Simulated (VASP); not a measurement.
A run of VASP 6.6.1 is set up as follows.

INCAR

```
  ALGO = Normal
  EDIFF = 1E-6
  ENCUT = 520
  GGA = PS
  GGA_COMPAT = F
  ISIF = 2
  ISMEAR = -1
  LASPH = T
  LCHARG = T
  LELF = T
  LREAL = Auto
  LVHAR = T
  LWAVE = F
  NBANDS = 172
  NELECT = 266.0
  NELM = 120
  PREC = Accurate
  SIGMA = 0.05
```

The input KPOINTS:

```
k-points
0
Gamma
  1 1 1
```

File POSCAR:

```
CuC64
1.0
    7.1076060000      0.0000000000      0.0000000000
    0.0000000000      7.1076060000      0.0000000000
    0.0000000000      0.0000000000      7.1076060000
C Cu
64 1
Direct
    0.0007300000      0.0009800000      0.0014200000
    0.9989600000      0.9970900000      0.5011500000
    0.9970900000      0.5006200000      0.9998400000
    0.9907300000      0.5069600000      0.5062900000
    0.5003900000      0.9994200000      0.9976500000
    0.5053000000      0.9913000000      0.5072200000
    0.5071700000      0.5058100000      0.9911800000
    0.4979500000      0.4982800000      0.4985800000
    0.1263900000      0.1266800000      0.1271700000
    0.1188000000      0.1174700000      0.6345900000
    0.1177800000      0.6338600000      0.1194800000
    0.1240200000      0.6275800000      0.6259200000
    0.6334100000      0.1193500000      0.1184400000
    0.6252000000      0.1242900000      0.6280300000
    0.6275800000      0.6256800000      0.1245800000
    0.6236700000      0.6239400000      0.6243000000
    0.2468100000      0.2547100000      0.9922200000
    0.2239400000      0.2568100000      0.5341000000
    0.2492100000      0.7534700000      0.9954500000
    0.2497600000      0.7505600000      0.4994100000
    0.7515000000      0.2495500000      0.9985400000
    0.7518700000      0.2480300000      0.5050600000
    0.7509400000      0.7505800000      0.9998500000
    0.7495900000      0.7481100000      0.4999900000
    0.3680800000      0.4004000000      0.0918500000
    0.3698700000      0.3778900000      0.6335700000
    0.3766200000      0.8727600000      0.1206500000
    0.3751100000      0.8731900000      0.6271600000
    0.8741100000      0.3748900000      0.1263400000
    0.8711500000      0.3754600000      0.6303000000
    0.8765700000      0.8750500000      0.1257400000
    0.8740600000      0.8737300000      0.6258800000
    0.2543600000      0.9919500000      0.2473500000
    0.2492400000      0.9978500000      0.7522400000
    0.2583700000      0.5339800000      0.2236600000
    0.2478000000      0.5046600000      0.7527000000
    0.7529400000      0.9951900000      0.2498900000
    0.7502200000      0.9994900000      0.7514800000
    0.7504100000      0.4992300000      0.2504400000
    0.7478700000      0.4995900000      0.7502700000
    0.3996700000      0.0923000000      0.3680000000
    0.3746300000      0.1257100000      0.8746800000
    0.3779600000      0.6333400000      0.3703900000
    0.3752900000      0.6298300000      0.8718400000
    0.8720700000      0.1200300000      0.3773300000
    0.8747400000      0.1252900000      0.8773100000
    0.8729800000      0.6268400000      0.3757900000
    0.8736400000      0.6253700000      0.8748100000
    0.9913000000      0.2466900000      0.2553900000
    0.9948100000      0.2493500000      0.7539100000
    0.9978600000      0.7516700000      0.2499400000
    0.9992700000      0.7510300000      0.7509400000
    0.5322900000      0.2251700000      0.2574600000
    0.4989000000      0.2500100000      0.7510300000
    0.5046300000      0.7525700000      0.2484100000
    0.4993700000      0.7499300000      0.7483800000
    0.0905400000      0.3663100000      0.4022600000
    0.1200300000      0.3768400000      0.8730600000
    0.1254600000      0.8742600000      0.3753200000
    0.1250600000      0.8767800000      0.8754700000
    0.6326700000      0.3703200000      0.3783400000
    0.6268100000      0.3754100000      0.8734700000
    0.6294800000      0.8717300000      0.3758400000
    0.6251800000      0.8744300000      0.8742000000
    0.3108200000      0.3137100000      0.3130900000
```

Potentials or basis: VASP PAW PBE potentials, release 64 (C, Cu).

Command:

```console
$ cat potpaw_PBE.64/C/POTCAR potpaw_PBE.64/Cu/POTCAR > POTCAR
$ mpirun -np 1 vasp_gam > vasp.out
```

(1) Estimate the largest force.

Results:

(1) 0.271 eV/Å.

Caveat: the k points lie up to 0.88 Å⁻¹ apart, too coarse for converged energies, forces and pressures; the cell carries a net charge on a neutralising background, which shifts energy and pressure; the PAW data sets were made with another functional, which shifts forces and pressure a little.

Run time: the PBEsol single point behind this (65 atoms in its input) took 2.5 min (wall time) on one MPI rank of Intel Xeon (Emerald Rapids). The host was shared, so the time is rough.
